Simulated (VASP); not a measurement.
CdSe:

```xyz
2
Lattice="0.0000 3.0678 3.0678 3.0678 0.0000 3.0678 3.0678 3.0678 0.0000" Properties=species:S:1:pos:R:3 pbc="T T T"
Cd    0.0000    0.0000    0.0000
Se    1.5339    1.5339    1.5339
```

Base run:

```yaml
Program: VASP 6.6.1
Functional: PBE
Potentials_or_basis: VASP PAW PBE potentials, release 64 (Cd, Se)
Cutoff: 500 eV
k_mesh: 8 × 8 × 8
Occupations: gaussian, width 0.01 eV
Spin: no spin polarisation
```

Its results: band gap on the k mesh 0.55 eV, direct; pressure 1.7 GPa.

Q: The run is repeated on the same cell with these changes: functional from PBE to PBEsol; k mesh from 8 × 8 × 8 to 2 × 2 × 2. What comes out?

A: Band gap on the k mesh 0.25 eV, direct; pressure 2.6 GPa.

Several settings changed at once, so the effect can't be laid on one alone.

Caveats: some runs use coarse meshes; the PAW data sets were made with another functional, which shifts forces and pressure a little (some runs).

Wall-clock times with 2 atoms in the input: PBEsol single point, 12 s; PBE single point, 29 s. They ran on one MPI rank of Intel Xeon 8259CL. Launch command: `mpirun -np 1 vasp_std > vasp.out`. This isn't a like-for-like benchmark. The hosts were shared with other jobs, which can slow a run.
